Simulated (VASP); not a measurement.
# SrCo2P2 (I4/mmm) in VASP: single point with LDA

Aim: the single point of SrCo2P2 with LDA.

Everything below comes from runs of VASP 6.6.1. Logs are shortened: lines on timing, memory, paths and dates and some standing lists are left out, and cuts for length are marked.

### Step 1. The cell of the first run

The structure is tetragonal, space group I4/mmm (No. 139). The conventional cell has a = 3.679 Å, b = 3.679 Å, c = 11.794 Å, α = 90.00°, β = 90.00°, γ = 90.00°. Within 4.2 Å of Sr (site symmetry 4/mmm) lie 10 P at 3.15 to 4.12 Å and 8 Co at 3.48 Å and 4 Sr at 3.68 Å. Co (site symmetry -4m2) has 4 P at 2.18 Å and 4 Co at 2.60 Å within 2.9 Å. Within 2.9 Å of P (site symmetry 4mm) lie 4 Co at 2.18 Å.

### Step 2. Single point, LDA (15.96 Å³/atom)

INCAR reads:

```
ALGO = Normal ; EDIFF = 1E-6
ENCUT = 520 ; ISIF = 2
ISMEAR = 0 ; LASPH = T
LCHARG = T ; LELF = T
LREAL = F ; LVHAR = T
LWAVE = F ; NBANDS = 27
NELM = 60 ; PREC = Accurate
SIGMA = 0.05
```

KPOINTS reads:

```
k-points
0
Gamma
  16 16 16
```

POSCAR reads:

```
SrCo2P2
1.0
   -1.8393036116      1.8393036116      5.8968908316
    1.8393036116     -1.8393036116      5.8968908316
    1.8393036116      1.8393036116     -5.8968908316
Sr Co P
1 2 2
Direct
    0.0000000000      0.0000000000      0.0000000000
    0.7500000000      0.2500000000      0.5000000000
    0.2500000000      0.7500000000      0.5000000000
    0.3494506622      0.3494506622      0.0000000000
    0.6505493378      0.6505493378      0.0000000000
```

Potentials or basis: VASP PAW LDA potentials, release 64 (Sr_sv, Co, P).

On the command line:

```console
cat potpaw_LDA.64/Sr_sv/POTCAR potpaw_LDA.64/Co/POTCAR potpaw_LDA.64/P/POTCAR > POTCAR
mpirun -np 1 vasp_std > vasp.out
```

OUTCAR:

```text
EDIFF = 1E-6
   ENCUT = 520
   ISIF = 2
   ISMEAR = 0
   LASPH = T
   LREAL = F
   NELM = 60
   PREC = Accurate

 ion  position               nearest neighbor table
   1  0.000  0.000  0.000-   5 3.15   5 3.15   5 3.15   4 3.15   5 3.15   4 3.15   4 3.15   4 3.15
                             2 3.48   3 3.48   2 3.48   3 3.48   2 3.48   2 3.48   3 3.48   3 3.48
   2  0.750  0.250  0.500-   4 2.18   5 2.18   4 2.18   5 2.18   3 2.60   3 2.60   3 2.60   3 2.60
                             1 3.48   1 3.48   1 3.48   1 3.48
   3  0.250  0.750  0.500-   4 2.18   5 2.18   4 2.18   5 2.18   2 2.60   2 2.60   2 2.60   2 2.60
                             1 3.48   1 3.48   1 3.48   1 3.48
   4  0.349  0.349  0.000-   2 2.18   3 2.18   3 2.18   2 2.18   1 3.15   1 3.15   1 3.15   1 3.15

   5  0.651  0.651  0.000-   3 2.18   2 2.18   2 2.18   3 2.18   1 3.15   1 3.15   1 3.15   1 3.15

  LATTYP: Found a body centered tetragonal cell.
 ALAT       =     3.6786072232
 C/A-ratio  =     3.2060453720

  Lattice vectors:

 A1 = (  -1.8393036116,   1.8393036116,   5.8968908316)
 A2 = (   1.8393036116,  -1.8393036116,   5.8968908316)
 A3 = (   1.8393036116,   1.8393036116,  -5.8968908316)

Analysis of symmetry for initial positions (statically):
=====================================================================
 Subroutine PRICEL returns:
 Original cell was already a primitive cell.

 Routine SETGRP: Setting up the symmetry group for a
 body centered tetragonal supercell.

 Subroutine GETGRP returns: Found 16 space group operations
 (whereof 16 operations were pure point group operations)
 out of a pool of 16 trial point group operations.

The static configuration has the point symmetry D_4h.

Analysis of symmetry for dynamics (positions and initial velocities):
=====================================================================
 Subroutine PRICEL returns:
 Original cell was already a primitive cell.

 Routine SETGRP: Setting up the symmetry group for a
 body centered tetragonal supercell.

 Subroutine GETGRP returns: Found 16 space group operations
 (whereof 16 operations were pure point group operations)
 out of a pool of 16 trial point group operations.

The dynamic configuration has the point symmetry D_4h.

 Subroutine INISYM returns: Found 16 space group operations
 (whereof 16 operations are pure point group operations),
 and found     1 'primitive' translations

----------------------------------------------------------------------------------------

                                     Primitive cell

  volume of cell :      79.7976

  direct lattice vectors                    reciprocal lattice vectors
    -1.839303612  1.839303612  5.896890832     0.000000000  0.271842015  0.084790445
     1.839303612 -1.839303612  5.896890832     0.271842015  0.000000000  0.084790445
     1.839303612  1.839303612 -5.896890832     0.271842015  0.271842015  0.000000000

  length of vectors
     6.445106441  6.445106441  6.445106441     0.284758671  0.284758671  0.384442664

  position of ions in fractional coordinates (direct lattice)
     0.000000000  0.000000000  0.000000000
     0.750000000  0.250000000  0.500000000
     0.250000000  0.750000000  0.500000000
     0.349450662  0.349450662  0.000000000
     0.650549338  0.650549338  0.000000000

  ion indices of the primitive-cell ions
   primitive index   ion index
                 1           1
                 2           2
                 3           3
                 4           4
                 5           5

----------------------------------------------------------------------------------------

 KPOINTS: k-points

Automatic generation of k-mesh.
 Grid dimensions read from file:
 generate k-points for:   16   16   16

 Generating k-lattice:

  Cartesian coordinates                     Fractional coordinates (reciprocal lattice)
     0.000000000  0.016990126  0.005299403     0.062500000  0.000000000  0.000000000
     0.016990126  0.000000000  0.005299403     0.000000000  0.062500000  0.000000000
     0.016990126  0.016990126  0.000000000     0.000000000  0.000000000  0.062500000

  Length of vectors
     0.017797417  0.017797417  0.024027667

  Shift w.r.t. Gamma in fractional coordinates (k-lattice)
     0.000000000  0.000000000  0.000000000

 Subroutine IBZKPT returns following result:
 ===========================================

 Found    349 irreducible k-points:

 Following reciprocal coordinates:
            Coordinates               Weight
  0.000000  0.000000  0.000000      1.000000
  0.062500  0.000000 -0.000000      8.000000
  0.125000  0.000000 -0.000000      8.000000
  0.187500  0.000000  0.000000      8.000000
  0.250000  0.000000 -0.000000      8.000000
  0.312500  0.000000 -0.000000      8.000000
[... 16 lines left out ...]
 -0.125000  0.062500  0.000000     16.000000
 -0.062500  0.062500  0.000000      4.000000
 [... further k-points ...]
   k-points           NKPTS =    349   k-points in BZ     NKDIM =    349   number of bands    NBANDS=     27
   number of dos      NEDOS =    301   number of ions     NIONS =      5
   total plane-waves  NPLWV = 110592
   dimension x,y,z NGX =    48 NGY =   48 NGZ =   48
   dimension x,y,z NGXF=    96 NGYF=   96 NGZF=   96
   ions per type =               1   2   2
   NGX,Y,Z   is equivalent  to a cutoff of  12.38, 12.38, 12.38 a.u.
   NGXF,Y,Z  is equivalent  to a cutoff of  24.76, 24.76, 24.76 a.u.
 SYSTEM =  unknown system
   PREC   = accura    normal or accurate (medium, high low for compatibility)
   ISTART =      0    job   : 0-new  1-cont  2-samecut
   ICHARG =      2    charge: 1-file 2-atom 10-const
   ISPIN  =      1    spin polarized calculation?
   LNONCOLLINEAR =      F non collinear calculations
   LSORBIT =      F    spin-orbit coupling
   LASPH  =      T    aspherical Exc in radial PAW
   ENCUT  =  520.0 eV  38.22 Ry    6.18 a.u.  11.98 11.98 11.98*2*pi/ulx,y,z
   NELM   =     60;   NELMIN=  2; NELMDL= -5     # of ELM steps
   EDIFF  = 0.1E-05   stopping-criterion for ELM
   LREAL  =      F    real-space projection
   EDIFFG = 0.1E-04   stopping-criterion for IOM
   NSW    =      0    number of steps for IOM
   IBRION =     -1    ionic relax: 0-MD 1-quasi-New 2-CG
   NFREE  =      0    steps in history (QN), initial steepest desc. (CG)
   ISIF   =      2    stress and relaxation
   ISYM   =      2    0-nonsym 1-usesym 2-fastsym
   POTIM  = 0.5000    time-step for ionic-motion
   TEBEG  =    0.0;   TEEND  =   0.0 temperature during run
   PSTRESS=    0.0 pullay stress
   NELECT =      38.0000    total number of electrons
   NUPDOWN=      -1.0000    fix difference up-down
   EMIN   =  10.00;   EMAX   =-10.00  energy-range for DOS
   EFERMI =   0.00;   METHOD = LEGACY
   ISMEAR =     0;   SIGMA  =   0.05  broadening in eV -4-tet -1-fermi 0-gaus
   EFERMI_NEDOS =   21; number of points for ismear=-14 and -15
   IALGO  =     38    algorithm
   IMIX   =      4    mixing-type and parameters
     AMIX     =   0.40;   BMIX     =  1.00
     AMIX_MAG =   1.60;   BMIX_MAG =  1.00
  volume/ion in A,a.u.               =      15.96       107.70
  Fermi-wavevector in a.u.,A,eV,Ry     =   1.278418  2.415859 22.236701  1.634351
  Thomas-Fermi vector in A             =   2.410961
   LORBIT       =      0    0 simple, 1 ext, 2 COOP (PROOUT), +10 PAW based schemes
   GGA     = CA    functional components
   LHFCALC =     F    Hartree Fock is set to
   AEXX    =    0.0000 exact exchange contribution
   IVDW    =     0    specifies the selected vdW correction
   LEPSILON=     F    determine dielectric tensor
   LRPA    =     F    only Hartree local field effects (RPA)
 non-spin polarized calculation
 Gauss-broadening in eV      SIGMA  =   0.05
  energy-cutoff  :      520.00
  volume of cell :       79.80
 maximum number of plane-waves:      2168
   NGX = 23   NGY = 23   NGZ = 23

 number of electron      38.0000002 magnetization

 Free energy of the ion-electron system (eV)
  ---------------------------------------------------
  ext. energy  EPLUGINS =         0.00000000
  ---------------------------------------------------
  free energy    TOTEN  =       -35.07469129 eV

  energy without entropy =      -35.06815145  energy(sigma->0) =      -35.07142137

 E-fermi :   7.5350     XC(G=0): -11.3804

 val. band max:        7.5336975149   @ k =  -0.4375   0.2500   0.0625
 cond. band min:       7.5365642149   @ k =   0.1250   0.0625   0.0625
 fundamental gap:      0.0028667000
 Fermi energy:         7.5350187811

 k-point     1 :       0.0000    0.0000    0.0000
  band No.  band energies     occupation
      1     -27.6333      2.00000
      2      -9.8861      2.00000
      3      -9.6399      2.00000
      4      -9.6399      2.00000
      5      -5.4281      2.00000
      6      -3.0764      2.00000
[... 19 lines left out ...]
     26      12.1806      0.00000
     27      12.4608      0.00000

 k-point     2 :       0.0625    0.0000   -0.0000
  band No.  band energies     occupation
      1     -27.6318      2.00000
      2      -9.8820      2.00000
      3      -9.6642      2.00000
      4      -9.6378      2.00000
      5      -5.3850      2.00000
      6      -3.0856      2.00000
[... 19 lines left out ...]
     26      12.2699      0.00000
     27      12.4544      0.00000

 k-point     3 :       0.1250    0.0000   -0.0000
  band No.  band energies     occupation
      1     -27.6278      2.00000
      2      -9.8702      2.00000
      3      -9.7322      2.00000
      4      -9.6317      2.00000
      5      -5.2598      2.00000
      6      -3.1125      2.00000
[... 594 lines left out ...]
      1     -27.6264      2.00000
      2      -9.8646      2.00000
      3      -9.7306      2.00000
      4      -9.6543      2.00000
      5      -5.2316      2.00000
      6      -3.1009      2.00000
[... 19 lines left out ...]
     26      12.3941      0.00000
     27      12.8919      0.00000

 k-point    24 :      -0.0625    0.0625    0.0000
  band No.  band energies     occupation
      1     -27.6304      2.00000
      2      -9.8770      2.00000
      3      -9.6669      2.00000
      4      -9.6570      2.00000
      5      -5.3492      2.00000
      6      -3.0843      2.00000
[... 19 lines left out ...]
     26      12.3365      0.00000
     27      12.4643      0.00000

 [... further k-points ...]

------------------------ aborting loop because EDIFF is reached ----------------------------------------

  FORCE on cell =-STRESS in cart. coord.  units (eV):
  Direction    XX          YY          ZZ          XY          YZ          ZX
  --------------------------------------------------------------------------------------
  -------------------------------------------------------------------------------------
  Total       -1.6392489     -1.6392489     -1.7510486      0.0000000      0.0000000      0.0000000
  in kB      -32.9128558    -32.9128558    -35.1575714      0.0000000      0.0000000      0.0000000
  external PRESSURE =     -33.6610943 kB  Pullay stress =       0.0000000 kB

 VOLUME and BASIS-vectors are now :
 -----------------------------------------------------------------------------
  energy-cutoff  :      520.00
  volume of cell :       79.80
      direct lattice vectors                 reciprocal lattice vectors
    -1.839303612  1.839303612  5.896890832     0.000000000  0.271842015  0.084790445
     1.839303612 -1.839303612  5.896890832     0.271842015  0.000000000  0.084790445
     1.839303612  1.839303612 -5.896890832     0.271842015  0.271842015  0.000000000

 POSITION                                       TOTAL-FORCE (eV/Angst)
 -----------------------------------------------------------------------------------
      0.00000      0.00000      0.00000        -0.000000     -0.000000     -0.000000
      0.00000      1.83930      2.94845        -0.000000     -0.000000     -0.000000
      1.83930      0.00000      2.94845        -0.000000     -0.000000     -0.000000
      0.00000      0.00000      4.12134         0.000000      0.000000     -0.011083
      0.00000      0.00000      7.67244        -0.000000     -0.000000      0.011083
 -----------------------------------------------------------------------------------
    total drift:                                0.000000     -0.000000      0.000000

  FREE ENERGIE OF THE ION-ELECTRON SYSTEM (eV)
  ---------------------------------------------------
  free  energy   TOTEN  =       -35.0746912880 eV

  energy  without entropy=      -35.0681514457  energy(sigma->0) =      -35.07142137
```

It took 24 min on 1 thread of Intel Xeon Platinum 8488C (Sapphire Rapids), shared host; peak memory 0.82 GiB.

What came out:

```yaml
Free_energy: -35.0747 eV
Pressure: -3.4 GPa
Largest_force: 0.011 eV/Å
Band_gap_on_the_k_mesh: zero (bands 19 and 20 overlap by 1.97 eV)
```

Forces in eV/Å, atoms in the order of the input:
```
Sr   0.000  0.000  0.000
Co   0.000  0.000  0.000
Co   0.000  0.000  0.000
P    0.000  0.000 -0.011
P    0.000  0.000  0.011
```

Caveat: the cell stands under tension; the run has no spin polarisation.
